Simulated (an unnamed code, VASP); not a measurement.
**One calculation of RbVSe3, two programs**

The input INCAR:

```
SYSTEM = RbVSe3
ALGO = Normal ; EDIFF = 1E-6
EDIFFG = -0.01 ; ENCUT = 600
GGA = PE ; IBRION = 2
ISIF = 3 ; ISMEAR = 0
LASPH = .TRUE. ; LCHARG = .FALSE.
LREAL = .FALSE. ; LWAVE = .FALSE.
NELM = 80 ; NSW = 100
PREC = Accurate ; SIGMA = 0.1
```

The input KPOINTS:

```
k-points
0
G
  8 8 6
  0 0 0
```

The input POSCAR:

```
RbVSe3
1.0
    4.7791929561      0.0000000000      0.0000000000
    0.0000000000      4.7791929561      0.0000000000
    0.0000000000      0.0000000000      6.1117360134
Rb V Se
1 1 3
Direct
    0.0000000000      0.0000000000      0.9937188834
    0.5000000000      0.5000000000      0.5806766414
    0.5000000000      0.5000000000      0.9425341880
    0.0000000000      0.5000000000      0.4715351436
    0.5000000000      0.0000000000      0.4715351436
```

Input for the unnamed code:

```yaml
crystal:
  lattice:
    - [4.7791929561, 0.0, 0.0]
    - [0.0, 4.7791929561, 0.0]
    - [0.0, 0.0, 6.1117360134]
  atoms:
    - { symbol: Rb, position: [0.0, 0.0, 0.9937188834] }
    - { symbol: V, position: [0.5, 0.5, 0.5806766414] }
    - { symbol: Se, position: [0.5, 0.5, 0.942534188] }
    - { symbol: Se, position: [0.0, 0.5, 0.4715351436] }
    - { symbol: Se, position: [0.5, 0.0, 0.4715351436] }
basis:
  ecutwfc: 420
kpoints:
  mp_grid: { grid: [8, 8, 6] }
hamiltonian:
  xc: pbe
scf:
  occupations: { method: gaussian, width: 0.1 }
output:
  forces: true
  stress: true
  eigenvalues: true
  write_density: true
  write_potential: true
  elf: true
  volumetric_format: npy
relax:
  adjacent_minimum: "off"
  f_tol: 0.01
  max_steps: 80
  cell: { stress_tol: 0.05 }
```

Alike in both runs: task relaxation of cell and atoms; functional PBE; k mesh 8 × 8 × 6; occupations gaussian, width 0.1 eV; no spin polarisation.

|  | VASP | unnamed code |
| --- | --- | --- |
| version | VASP 6.6.1 | unnamed code |
| potentials or method | VASP PAW PBE potentials, release 64 (Rb_sv, V_sv, Se) | scalar-relativistic, plane waves, PAW |
| plane-wave cutoff (eV) | 600 | 420 |
| valence electrons in the cell | 40 | 70 |

```csv
,VASP,unnamed code,unnamed code less VASP
"gap on the k mesh at the Fermi level, each at its own relaxed structure (eV)",none,none,-
relaxed volume (Å³/atom),29.00,28.88,-0.126
relaxed length of the cell vector where the two differ most in proportion (Å),6.475,6.453,-0.0229
```

A gap of «none» marks a metal or a gap that the smearing closes. VASP's potentials hold 40 valence electrons a cell and the unnamed code's 70, so a difference there can come from the potentials and not from the codes.

Cost of the runs:

|  | unnamed code | VASP |
| --- | --- | --- |
| wall time | 6.4 min | not given |
| run on | 1 thread | 1 core |
| processor | Arm Neoverse V1 | Intel Xeon Platinum 8559C (Emerald Rapids) |
| launch command | `dft run input.yaml --threads 1 --pin off --max-ram 2560MiB --backend cpu --events-out ev --progress --plain --runs-dir out` | `mpirun -np 1 vasp_std > vasp.out` |

Each run was timed once on a host shared with other jobs, which can slow it. The unnamed code's time covers its whole relaxation, of 9 steps. The unnamed code was a development build.
